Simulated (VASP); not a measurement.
TlBi, 2 atoms in the cell. It takes space group Pm-3m (No. 221, cubic). The conventional cell has a = 3.992 Å, b = 3.992 Å, c = 3.992 Å, α = 90.00°, β = 90.00°, γ = 90.00°. Within 4.5 Å of Tl (site symmetry m-3m) lie 8 Bi at 3.46 Å and 6 Tl at 3.99 Å. Within 4.5 Å of Bi (site symmetry m-3m) lie 8 Tl at 3.46 Å and 6 Bi at 3.99 Å. 

| Quantity | Value |
| --- | --- |
| Program | VASP 6.6.1 |
| Task | single point |
| Functional | PBEsol |
| Potentials or basis | VASP PAW PBE potentials, release 64 (Tl_d, Bi_d) |
| Cutoff | 500 eV |
| k mesh | 14 × 14 × 14 |
| Occupations | tetrahedron |
| Spin | no spin polarisation |
| Dipole correction | no |
| Further INCAR settings | ALGO = Normal; EDIFF = 1e-06; NBANDS = 21 |

Potentials or basis: VASP PAW PBE potentials, release 64 (Tl_d, Bi_d).

Launch:

```bash
$ cat potpaw_PBE.64/Tl_d/POTCAR potpaw_PBE.64/Bi_d/POTCAR > POTCAR
$ mpirun -np 1 vasp_std > vasp.out
```

Hardware: 1 thread of Intel(R) Xeon(R) Processor (Emerald Rapids), on a shared host.

Task: Estimate the wall time of this run.

Result: Run time: 88 s on 1 thread of Intel(R) Xeon(R) Processor (Emerald Rapids), with other jobs on the host, peak memory 0.29 GiB. Counts: scf iterations 11, k points 120.
